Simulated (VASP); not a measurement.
# Co (P2_1/m) in VASP: single point with PBE

Aim: the single point of Co with PBE.

All numbers are computed with VASP 6.6.1; they aren't measurements. Logs are shortened: lines on timing, memory, paths and dates and some standing lists are left out, and cuts for length are marked.

## (1) The cell of the first run

It takes space group P2_1/m (No. 11, monoclinic). The conventional cell has a = 2.507 Å, b = 4.069 Å, c = 2.507 Å, α = 90.00°, β = 120.00°, γ = 90.00°. Co (site symmetry m) has 12 Co at 2.48 to 2.51 Å within 3.3 Å.

## (2) Single point, PBE, non-collinear spin, typed start

INCAR reads:

```
PREC = Accurate ; ENCUT = 600
EDIFF = 1E-6 ; ISMEAR = 0
SIGMA = 0.1 ; LREAL = F
LASPH = T ; NELM = 200
ALGO = Normal ; ISIF = 2
LWAVE = F ; LCHARG = T
LNONCOLLINEAR = T ; MAGMOM = 0 0 1.8 0 0 -1.8
LORBIT = 11 ; LMAXMIX = 4
GGA = PE ; LVHAR = T
NBANDS = 30 ; GGA_COMPAT = F
```

KPOINTS reads:

```
regular mesh
0
Gamma
  4 4 2
```

POSCAR reads:

```
Co
1.0
    2.5070000000      0.0000000000      0.0000000000
   -1.2535000000      2.1711256870      0.0000000000
    0.0000000000      0.0000000000      4.0690000000
Co
2
Direct
    0.3333333330      0.6666666670      0.2500000000
    0.6766666670      0.3333333330      0.7500000000
```

Potentials or basis: VASP PAW PBE potentials, release 64 (Co).

Launch:

```console
$ cat potpaw_PBE.64/Co/POTCAR > POTCAR
$ mpirun -np 1 vasp_ncl > vasp.out
```

OUTCAR:

```text
PREC = Accurate
   ENCUT = 600
   EDIFF = 1E-6
   ISMEAR = 0
   LREAL = F
   LASPH = T
   NELM = 200
   ISIF = 2
   LNONCOLLINEAR = T
   LORBIT = 11
   GGA = PE

 ion  position               nearest neighbor table
   1  0.333  0.667  0.250-   2 2.48   2 2.48   2 2.50   2 2.50   2 2.51   2 2.51
   2  0.677  0.333  0.750-   1 2.48   1 2.48   1 2.50   1 2.50   1 2.51   1 2.51

  LATTYP: Found a hexagonal cell.
 ALAT       =     2.5070000000
 C/A-ratio  =     1.6230554448

  Lattice vectors:

 A1 = (   2.5070000000,   0.0000000000,   0.0000000000)
 A2 = (  -1.2535000000,   2.1711256870,   0.0000000000)
 A3 = (   0.0000000000,   0.0000000000,   4.0690000000)

Analysis of symmetry for initial positions (statically):
=====================================================================
 Subroutine PRICEL returns:
 Original cell was already a primitive cell.

 Routine SETGRP: Setting up the symmetry group for a
 hexagonal supercell.

 Subroutine GETGRP returns: Found  4 space group operations
 (whereof  1 operations were pure point group operations)
 out of a pool of 24 trial point group operations.

The static configuration has the point symmetry C_1 .
 The point group associated with its full space group is C_2h.

Analysis of symmetry for dynamics (positions and initial velocities):
=====================================================================
 Subroutine PRICEL returns:
 Original cell was already a primitive cell.

 Routine SETGRP: Setting up the symmetry group for a
 hexagonal supercell.

 Subroutine GETGRP returns: Found  4 space group operations
 (whereof  1 operations were pure point group operations)
 out of a pool of 24 trial point group operations.

The dynamic configuration has the point symmetry C_1 .
 The point group associated with its full space group is C_2h.

Analysis of structural, dynamic, and magnetic symmetry:
=====================================================================
 Subroutine PRICEL returns:
 Original cell was already a primitive cell.

 Routine SETGRP: Setting up the symmetry group for a
 hexagonal supercell.

 Subroutine GETGRP returns: Found  2 space group operations
 (whereof  1 operations were pure point group operations)
 out of a pool of 24 trial point group operations.

The overall configuration has the point symmetry C_1 .
 The point group associated with its full space group is C_1h.

 Subroutine INISYM returns: Found  2 space group operations
 (whereof  1 operations are pure point group operations),
[... 127 lines left out ...]
 Gauss-broadening in eV      SIGMA  =   0.10
  energy-cutoff  :      600.00
  volume of cell :       22.15
 maximum number of plane-waves:      1498
   NGX =  9   NGY =  9   NGZ = 17

 number of electron      18.0000000 magnetization      -0.0000000     -0.0000000     -0.0030684

 number of electron      18.0000000 magnetization      -0.0000000      0.0000000     -0.0003863

 number of electron      18.0000000 magnetization      -0.0000000      0.0000000      0.0051384

 number of electron      18.0000000 magnetization       0.0000000      0.0000000      0.0000827

 Free energy of the ion-electron system (eV)
  ---------------------------------------------------
  ext. energy  EPLUGINS =         0.00000000
  ---------------------------------------------------
  free energy    TOTEN  =       -13.70958403 eV

  energy without entropy =      -13.68562511  energy(sigma->0) =      -13.69760457

 E-fermi :   9.9911     XC(G=0): -13.2979

 val. band max:        9.9820822188   @ k =   0.0000   0.0000   0.0000
 cond. band min:      10.0006626275   @ k =   0.2500   0.2500   0.0000
 fundamental gap:      0.0185804087
 Fermi energy:         9.9910551457

 k-point     1 :       0.0000    0.0000    0.0000
  band No.  band energies     occupation
      1       1.1665      1.00000
      2       1.1666      1.00000
      3       5.3708      1.00000
      4       5.3709      1.00000
      5       8.0947      1.00000
      6       8.0949      1.00000
[... 781 lines left out ...]
     29      28.1843      0.00000
     30      28.1846      0.00000

 [... further k-points ...]

------------------------ aborting loop because EDIFF is reached ----------------------------------------

  FORCE on cell =-STRESS in cart. coord.  units (eV):
  Direction    XX          YY          ZZ          XY          YZ          ZX
  --------------------------------------------------------------------------------------
  -------------------------------------------------------------------------------------
  Total       -2.7526431     -2.7524825     -1.6424239      0.0138251      0.0000000      0.0000000
  in kB     -199.1285335   -199.1169194   -118.8143365      1.0001197      0.0000000      0.0000000
  external PRESSURE =    -172.3532631 kB  Pullay stress =       0.0000000 kB

 VOLUME and BASIS-vectors are now :
 -----------------------------------------------------------------------------
  energy-cutoff  :      600.00
  volume of cell :       22.15
      direct lattice vectors                 reciprocal lattice vectors
     2.507000000  0.000000000  0.000000000     0.398883127  0.230295281  0.000000000
    -1.253500000  2.171125687  0.000000000     0.000000000  0.460590562  0.000000000
     0.000000000  0.000000000  4.069000000     0.000000000  0.000000000  0.245760629

 POSITION                                       TOTAL-FORCE (eV/Angst)
 -----------------------------------------------------------------------------------
     -0.00000      1.44742      1.01725         0.055696      0.001378      0.000000
      1.27857      0.72371      3.05175        -0.055696     -0.001378      0.000000
 -----------------------------------------------------------------------------------
    total drift:                                0.000025     -0.000068      0.000000

  FREE ENERGIE OF THE ION-ELECTRON SYSTEM (eV)
  ---------------------------------------------------
  free  energy   TOTEN  =       -13.7095840297 eV

  energy  without entropy=      -13.6856251121  energy(sigma->0) =      -13.69760457

 total charge

# of ion       s       p       d       tot
------------------------------------------
    1        0.470   0.490   7.275   8.234
    2        0.470   0.490   7.275   8.235
--------------------------------------------------
tot          0.939   0.980  14.550  16.469

 magnetization (x)

# of ion       s       p       d       tot
------------------------------------------
    1        0.000   0.000   0.000   0.000
    2        0.000   0.000   0.000   0.000
--------------------------------------------------
tot          0.000   0.000   0.000   0.000

 magnetization (y)

# of ion       s       p       d       tot
------------------------------------------
    1        0.000   0.000   0.000   0.000
    2        0.000   0.000   0.000   0.000
--------------------------------------------------
tot          0.000   0.000   0.000   0.000

 magnetization (z)

# of ion       s       p       d       tot
------------------------------------------
    1        0.000  -0.000  -0.004  -0.004
    2       -0.000  -0.000   0.004   0.004
--------------------------------------------------
tot         -0.000  -0.000   0.000   0.000
```

OSZICAR:

```text
N       E                     dE             d eps       ncg     rms          rms(c)
DAV:   1     0.123920762051E+03    0.12392E+03   -0.85118E+03  1952   0.179E+03
DAV:   2    -0.825655806390E+01   -0.13218E+03   -0.12389E+03  1920   0.326E+02
DAV:   3    -0.158922151200E+02   -0.76357E+01   -0.72228E+01  2112   0.105E+02
DAV:   4    -0.160104139311E+02   -0.11820E+00   -0.11798E+00  2200   0.132E+01
[... 40 lines left out ...]
DAV:  45    -0.137095639377E+02   -0.41560E-04   -0.91120E-06  2670   0.154E-01    0.443E-02
DAV:  46    -0.137095616656E+02    0.22721E-05   -0.48176E-06  2822   0.416E-02    0.331E-02
DAV:  47    -0.137095811383E+02   -0.19473E-04   -0.16764E-05  2256   0.235E-01    0.134E-02
DAV:  48    -0.137095835620E+02   -0.24237E-05   -0.79980E-06  2646   0.414E-02    0.136E-02
DAV:  49    -0.137095840297E+02   -0.46773E-06   -0.38855E-07  1118   0.119E-02
   1 F= -.13709584E+02 E0= -.13697605E+02  d E =-.239589E-01  mag=     0.0000     0.0000     0.0001
```

stdout:

```text
POSCAR found type information on POSCAR Co
 POSCAR found :  1 types and       2 ions
 scaLAPACK will be used
 LDA part: xc-table for (Slater+PW92), standard interpolation
 POSCAR, INCAR and KPOINTS ok, starting setup
 FFT: planning ... GRIDC
 FFT: planning ... GRID_SOFT
 FFT: planning ... GRID
 WAVECAR not read
 entering main loop
```

Run time: 5.2 min. Hardware: 1 thread of Intel Xeon 8481C, shared host; peak memory 0.22 GiB.

What came out:

* Free energy: -13.7096 eV
* Pressure: -17.2 GPa
* Largest force: 0.056 eV/Å
* Band gap on the k mesh: zero (bands 18 and 19 overlap by 0.92 eV)
* Net moment: 0.00 μB per cell
* Valence electrons inside the program's atomic spheres: Co 8.23

Forces in eV/Å, atoms in the order of the input:
```
Co   0.056  0.001  0.000
Co  -0.056 -0.001  0.000
```

Levels at points of the mesh, in eV from the Fermi level:
```
           k point  band 14  band 15  band 16  band 17  band 18  band 19
(0.00, 0.00, 0.00)    -1.49    -1.18    -1.18    -1.10    -1.10    -0.18
(0.50, 0.00, 0.00)    -1.49     0.11     0.11     0.18     0.18     0.27
(0.00, 0.50, 0.00)    -1.49     0.11     0.11     0.18     0.18     0.26
(0.50, 0.50, 0.00)    -1.48     0.12     0.12     0.19     0.19     0.25
(0.00, 0.00, 0.50)    -1.88    -1.88    -1.88    -0.37    -0.37    -0.36
(0.50, 0.00, 0.50)    -0.39    -0.39    -0.39     0.20     0.20     0.21
(0.00, 0.50, 0.50)    -0.44    -0.43    -0.43     0.20     0.20     0.21
(0.50, 0.50, 0.50)    -0.48    -0.48    -0.48     0.20     0.20     0.21
```

Moments on the atoms (μB; x, y, z):
```
Co  0.00 0.00 0.00
Co  0.00 0.00 0.00
```

Caveat: the k points lie up to 0.77 Å⁻¹ apart, too coarse for converged energies and pressures of a metal.
